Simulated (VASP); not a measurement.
The system is NiO.

```
CELL_PARAMETERS angstrom
0.00000 2.09131 2.09131
2.09131 0.00000 2.09131
4.18262 4.18262 0.00000
ATOMIC_POSITIONS crystal
Ni 0.00000 0.00000 0.00000
Ni 0.00000 0.00000 0.50000
O 0.50000 0.50000 0.25000
O 0.50000 0.50000 0.75000
```

Base run:

* Program: VASP 6.6.1
* Functional: PBEsol
* Potentials or basis: VASP PAW PBE potentials, release 64 (Ni, O)
* Cutoff: 520 eV
* k mesh: 9 × 9 × 9
* Occupations: gaussian, width 0.05 eV
* Spin: collinear spin, ferromagnetic start
* Starting moments: [2.0, 2.0, 0.0, 0.0] μB
* Hubbard terms: Ni d U = 5.5 eV

Its results: band gap on the k mesh 1.93 eV; pressure -7.4 GPa.

The run is repeated on the same cell with these changes: spin from collinear spin, ferromagnetic start to no spin polarisation; further incar settings from ALGO = Normal; EDIFF = 1e-06; NBANDS = 28 to ALGO = Normal; EDIFF = 1e-07; NBANDS = 24. What comes out?

Band gap on the k mesh zero (bands 16 and 17 overlap by 0.36 eV); pressure -21.6 GPa.

Caveats: the cell stands under tension; the PAW data sets were made with another functional, which shifts forces and pressure a little; an odd mesh through Γ misses points on the zone boundary, where band edges can lie (at least some runs); U without spin polarisation on a metal has little footing (at least some runs).

Time and hardware: of two timed runs behind this (PBEsol+U single point; inputs of 4 atoms), the shorter took 64 s of wall time and the longer 2.6 min, on one MPI rank of Intel Xeon 8481C. Launch command: `mpirun -np 1 vasp_std > vasp.out`. The hosts were shared with other jobs, which can slow a run.
